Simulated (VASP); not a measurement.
The system is Cu.

```
CELL_PARAMETERS angstrom
1.34593 0.77707 6.58684
-1.34593 0.77707 6.58684
0.00000 -1.55414 6.58684
ATOMIC_POSITIONS crystal
Cu 0.00000 0.00000 0.00000
Cu 0.77769 0.77769 0.77769
Cu 0.22231 0.22231 0.22231
```

* Program: VASP 6.6.1
* Task: relaxation of cell and atoms
* Functional: PBEsol
* Potentials or basis: VASP PAW PBE potentials, release 64 (Cu)
* Cutoff: 600 eV
* k mesh: 12 × 12 × 12
* Occupations: gaussian, width 0.1 eV
* Spin: no spin polarisation

At the start: pressure -19.4 GPa; volume 13.78 Å³/atom.

Task: How do energy, volume and symmetry change on relaxing?

Result: Over 5 steps the energy falls by 176.8 meV/atom and the volume is 11.41 Å³/atom (-17.2 %); space group R-3m (No. 166, to 0.1 Å) before and after.

The path:
```csv
step,energy change (eV),largest force (eV/Å),pressure (GPa),volume (Å³)
1,0.0000,0.0055,-19.37,41.33
2,-0.4669,0.0210,11.27,32.15
3,-0.5307,0.0190,-1.44,34.11
4,-0.5300,0.0190,1.08,33.88
5,-0.5304,0.0047,-0.29,34.23
```

Final structure:
```yaml
crystal:
  lattice:
    - [1.26514, 0.73043, 6.17441]
    - [-1.26514, 0.73043, 6.17441]
    - [0.00000, -1.46086, 6.17441]
  atoms:
    - { symbol: Cu, position: [0.00000, 0.00000, 0.00000] }
    - { symbol: Cu, position: [0.77763, 0.77763, 0.77763] }
    - { symbol: Cu, position: [0.22237, 0.22237, 0.22237] }
```

Caveat: the volume moved by over 15 % at a fixed basis, so the end points are rough; the PAW data sets were made with another functional, which shifts forces and pressure a little.

Timing: the PBEsol cell relaxation behind this (3 atoms in its input) took 59 min on one MPI rank of Intel Xeon 6975P-C (Granite Rapids). Command: `mpirun -np 1 vasp_std > vasp.out`. The host was shared with other jobs.
